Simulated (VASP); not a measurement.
TiRh, 2 atoms in the cell. Symmetry: Pm-3m, No. 221, cubic system. The conventional cell has a = 2.959 Å, b = 2.959 Å, c = 2.959 Å, α = 90.00°, β = 90.00°, γ = 90.00°. Within 3.4 Å of Ti (site symmetry m-3m) lie 8 Rh at 2.56 Å and 6 Ti at 2.96 Å. Rh (site symmetry m-3m) has 8 Ti at 2.56 Å and 6 Rh at 2.96 Å within 3.4 Å. 

| Item | Value |
| --- | --- |
| Program | VASP 6.6.1 |
| Task | single point |
| Functional | PBEsol |
| Potentials or basis | VASP PAW PBE potentials, release 64 (Ti_sv, Rh_pv) |
| Cutoff | 500 eV |
| k mesh | 8 × 8 × 8 |
| Occupations | methfessel-paxton, width 0.1 eV |
| Spin | no spin polarisation |
| Dipole correction | no |
| Further INCAR settings | ALGO = Normal; EDIFF = 1e-06; NBANDS = 20 |

Potentials or basis: VASP PAW PBE potentials, release 64 (Ti_sv, Rh_pv).

Run with:

```console
$ cat potpaw_PBE.64/Ti_sv/POTCAR potpaw_PBE.64/Rh_pv/POTCAR > POTCAR
$ mpirun -np 1 vasp_std > vasp.out
```

Hardware: 1 thread of Intel(R) Xeon(R) Processor (Emerald Rapids), with other jobs on the host.

Estimate the wall time of this run.

It took 13 s on 1 thread of Intel(R) Xeon(R) Processor (Emerald Rapids), with other jobs on the host, peak memory 0.15 GiB. Counts: scf iterations 14, k points 35.
